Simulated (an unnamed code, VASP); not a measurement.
# Two plane-wave programs on TiAl

Contents of POSCAR:

```
TiAl
1.0
    2.8672622327      0.0000000000      0.0000000000
   -1.4336311163      2.4831219328      0.0000000000
    0.0000000000      0.0000000000      4.6780830000
Ti Al
1 1
Direct
    0.0000000000      0.0000000000      0.0106881387
    0.3333333333      0.6666666667      0.5000000000
```

File INCAR.step1:

```
PREC = Accurate
ENCUT = 520
ISMEAR = 0
SIGMA = 0.15
LREAL = False
LASPH = True
NELM = 100
NBANDS = 14
GGA = PE
ALGO = Normal
EDIFF = 1E-4
LWAVE = True
LCHARG = False
```

The input INCAR.step2:

```
PREC = Accurate
ENCUT = 520
EDIFF = 1E-7
ISMEAR = 0
SIGMA = 0.15
LREAL = False
LASPH = True
NELM = 100
ALGO = Normal
ISIF = 2
LWAVE = False
LCHARG = False
METAGGA = R2SCAN
LMIXTAU = True
NBANDS = 14
ISTART = 1
```

The input KPOINTS:

```
Automatic mesh
0
Gamma
  21 21 10
```

Input for the unnamed code:

```yaml
crystal:
  lattice:
    - [2.8672622327, 0.0, 0.0]
    - [-1.4336311163, 2.4831219328, 0.0]
    - [0.0, 0.0, 4.678083]
  atoms:
    - { symbol: Ti, position: [0.0, 0.0, 0.0106881387] }
    - { symbol: Al, position: [0.3333333333, 0.6666666667, 0.5] }
basis:
  ecutwfc: 500
kpoints:
  mp_grid: { grid: [21, 21, 10] }
hamiltonian:
  xc: r2scan
scf:
  occupations: { method: gaussian, width: 0.15 }
output:
  forces: true
  stress: true
  eigenvalues: true
```

Change from the starting cell: all Ti atoms moved +0.050 Å, as atom 1 along Cartesian [0 0 1].

Alike in both runs: task single point; functional r2SCAN; k mesh 21 × 21 × 10; occupations gaussian, width 0.15 eV; no spin polarisation.

|  | VASP | unnamed code |
| --- | --- | --- |
| version | VASP 6.6.1 | unnamed code |
| potentials or method | VASP PAW PBE potentials, release 64 (Ti_sv, Al) | scalar-relativistic, plane waves, PAW |
| plane-wave cutoff (eV) | 520 | 500 |
| valence electrons in the cell | 15 | 15 |

```csv
,VASP,unnamed code,unnamed code less VASP
gap on the k mesh at the Fermi level (eV),none,none,-
pressure (GPa),-0.9,-1.0,-0.09
"traceless stress, the component that is largest in VASP (GPa)",-1.08,-1.09,-0.009
rms of the force components (eV/Å),0.214,0.211,-0.0026
```

VASP's potentials were made for PBE, not for r2SCAN. Atom by atom the forces differ by 0.003 eV/Å (rms over components). A gap of «none» marks a metal or a gap that the smearing closes.

Run times:

|  | unnamed code | VASP |
| --- | --- | --- |
| wall time | 23 s | not given |
| run on | 1 thread | 1 core |
| processor | not recorded | Intel Xeon Platinum 8488C (Sapphire Rapids) |
| launch command | `dft run input.yaml --threads 1 --pin off --max-ram 1228MiB --backend cpu --events-out ev --progress --plain --runs-dir out` | `mpirun -np 1 vasp_std > vasp.out` |

Each run was timed once on a host shared with other jobs, which can slow it. A run may also have computed things that aren't shown. The unnamed code was a development build. These times show the scale of the cost.
